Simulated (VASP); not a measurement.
Input of a VASP 6.6.1 run:

Contents of INCAR:

```
SYSTEM = Na
  PREC = Accurate
  ENCUT = 500
  EDIFF = 1E-6
  ISMEAR = -1
  SIGMA = 0.02
  LREAL = .False.
  LASPH = .True.
  NELM = 120
  ALGO = Normal
  ISIF = 2
  LWAVE = .False.
  LCHARG = .False.
  GGA = PS
  NBANDS = 10
  GGA_COMPAT = .False.
```

Contents of KPOINTS:

```
regular mesh
0
Gamma
  7 7 7
  0 0 0
```

Contents of POSCAR:

```
Na
1.0
   -2.0846437844      2.0846437844      2.0846437844
    2.0846437844     -2.0846437844      2.0846437844
    2.0846437844      2.0846437844     -2.0846437844
Na
1
Direct
    0.0000000000      0.0000000000      0.0000000000
```

Potentials or basis: VASP PAW PBE potentials, release 64 (Na_pv).

Launch:

```console
$ cat potpaw_PBE.64/Na_pv/POTCAR > POTCAR
$ mpirun -np 1 vasp_std > vasp.out
```

(1) What does it give for the pressure?

(2) Estimate the band gap on the k mesh.

Results:

(1) 0.0 GPa.

(2) zero (an odd number of electrons rules out a gap without spin polarisation).

Caveat: the PAW data sets were made with another functional, which shifts forces and pressure a little.

The PBEsol single point behind this needed 4.5 s of wall time on one MPI rank of Intel Xeon 8481C. The host was shared with other jobs, which can slow a run.
